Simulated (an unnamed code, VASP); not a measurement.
## Cu in VASP and in the unnamed code

File INCAR:

```
ALGO = Fast
EDIFF = 1E-7
ENCUT = 520
ISIF = 2
ISMEAR = 0
LASPH = T
LCHARG = T
LELF = T
LREAL = F
LVHAR = T
LWAVE = F
NBANDS = 12
NELM = 80
PREC = Accurate
SIGMA = 0.15
```

KPOINTS

```
k-points
0
Gamma
  24 24 24
```

Contents of POSCAR:

```
Cu
1.0
   -1.3606455960      1.3606455960      1.3577882403
    1.3606455960     -1.3606455960      1.3577882403
    1.3606455960      1.3606455960     -1.3577882403
Cu
1
Direct
    0.0000000000      0.0000000000      0.0000000000
```

Input for the unnamed code:

```yaml
crystal:
  lattice:
    - [-1.360645596, 1.360645596, 1.3577882403]
    - [1.360645596, -1.360645596, 1.3577882403]
    - [1.360645596, 1.360645596, -1.3577882403]
  atoms:
    - { symbol: Cu, position: [0.0, 0.0, 0.0] }
basis:
  ecutwfc: 520.0
kpoints:
  mp_grid: { grid: [24, 24, 24] }
hamiltonian:
  xc: lda
  pseudopotentials: { kind: paw, paw: { folder: soft_1 } }
scf:
  occupations: { method: gaussian, width: 0.15 }
output:
  forces: true
  stress: true
  eigenvalues: true
```

Alike in both runs: task single point; functional LDA; k mesh 24 × 24 × 24; occupations gaussian, width 0.15 eV; no spin polarisation.

```csv
,VASP,unnamed code
version,VASP 6.6.1,unnamed code
potentials or method,"VASP PAW LDA potentials, release 64 (Cu)","scalar-relativistic, plane waves, PAW"
plane-wave cutoff (eV),520,520
valence electrons in the cell,11,19
```

|  | VASP | unnamed code | unnamed code less VASP |
| --- | --- | --- | --- |
| gap on the k mesh at the Fermi level (eV) | none | none | - |
| pressure (GPa) | 20.0 | 18.9 | -1.03 |

The unnamed code warns that its potentials were made for another functional, while VASP's fit it. LDA's correlation is that of Perdew and Zunger in VASP and of Perdew and Wang (1992) in the unnamed code. A gap of «none» marks a metal or a gap that the smearing closes. VASP's potentials hold 11 valence electrons a cell and the unnamed code's 19, so a difference there can come from the potentials and not from the codes.

How long it took:

- unnamed code: 3.7 s of wall time on 1 thread of an AMD EPYC 9R45 (Zen 5), started by `dft run input.yaml --threads 1 --pin off --max-ram 2048MiB --backend cpu --events-out ev --progress --plain --runs-dir out`.

Each time is that of a single run on a shared host, so it is rough. A run may also have computed things that aren't shown. The unnamed code was a development build.
